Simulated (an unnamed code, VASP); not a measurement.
# Two plane-wave programs on Ca

The input INCAR:

```
SYSTEM = Ca
PREC = Accurate
ENCUT = 600
EDIFF = 1E-6
ISMEAR = 0
SIGMA = 0.1
LREAL = .False.
LASPH = .True.
NELM = 100
ALGO = Normal
ISIF = 3
LWAVE = .False.
LCHARG = .False.
GGA = PE
IBRION = 2
NSW = 90
EDIFFG = -0.0325
```

KPOINTS

```
regular mesh
0
Gamma
  6 6 6
  0 0 0
```

The input POSCAR:

```
Ca
1.0
   -2.6049293166      2.6049293166      5.5573340935
    2.6049293166     -2.6049293166      5.5573340935
    2.6049293166      2.6049293166     -5.5573340935
Ca
3
Direct
    0.7500000000      0.2500000000      0.5000000000
    0.2500000000      0.7500000000      0.5000000000
    0.5000000000      0.5000000000      0.0000000000
```

Input for the unnamed code:

```yaml
crystal:
  lattice:
    - [-2.6049293166, 2.6049293166, 5.5573340935]
    - [2.6049293166, -2.6049293166, 5.5573340935]
    - [2.6049293166, 2.6049293166, -5.5573340935]
  atoms:
    - { symbol: Ca, position: [0.75, 0.25, 0.5] }
    - { symbol: Ca, position: [0.25, 0.75, 0.5] }
    - { symbol: Ca, position: [0.5, 0.5, 0.0] }
basis:
  ecutwfc: 420
kpoints:
  mp_grid: { grid: [6, 6, 6] }
hamiltonian:
  xc: pbe
scf:
  occupations: { method: gaussian, width: 0.1 }
output:
  forces: true
  stress: true
  eigenvalues: true
relax:
  adjacent_minimum: "off"
  f_tol: 0.0325
  max_steps: 70
  cell: { stress_tol: 0.24 }
```

Alike in both runs: task relaxation of cell and atoms; functional PBE; k mesh 6 × 6 × 6; occupations gaussian, width 0.1 eV; no spin polarisation.

|  | VASP | unnamed code |
| --- | --- | --- |
| version | VASP 6.6.1 | unnamed code |
| potentials or method | VASP PAW PBE potentials, release 64 (Ca_sv), cutoff 600 eV | scalar-relativistic, plane waves, PAW |
| valence electrons in the cell | 30 | 30 |

|  | VASP | unnamed code | unnamed code less VASP |
| --- | --- | --- | --- |
| gap on the k mesh at the Fermi level, each at its own relaxed structure (eV) | none | none | - |
| relaxed volume (Å³/atom) | 50.35 | 50.04 | -0.312 |
| relaxed length of the cell vector where the two differ most (Å) | 6.978 | 6.978 | +0.0002 |

A gap of «none» marks a metal or a gap that the smearing closes.

Cost of the runs:

|  | unnamed code | VASP |
| --- | --- | --- |
| wall time | 8.7 s | not given |
| run on | 2 threads | 1 core |
| processor | AMD EPYC 7B13 (Zen 3) | Intel Xeon 6975P-C (Granite Rapids) |
| launch command | `dft run input.yaml --threads 2 --pin off --max-ram 5120MiB --backend cpu --events-out ev --progress --plain --runs-dir out` | `mpirun -np 1 vasp_std > vasp.out` |

Each run was timed once on a shared host, so it is rough. The unnamed code's time covers its whole relaxation, of 5 steps. The unnamed code was a development build. These times show the scale of the cost.
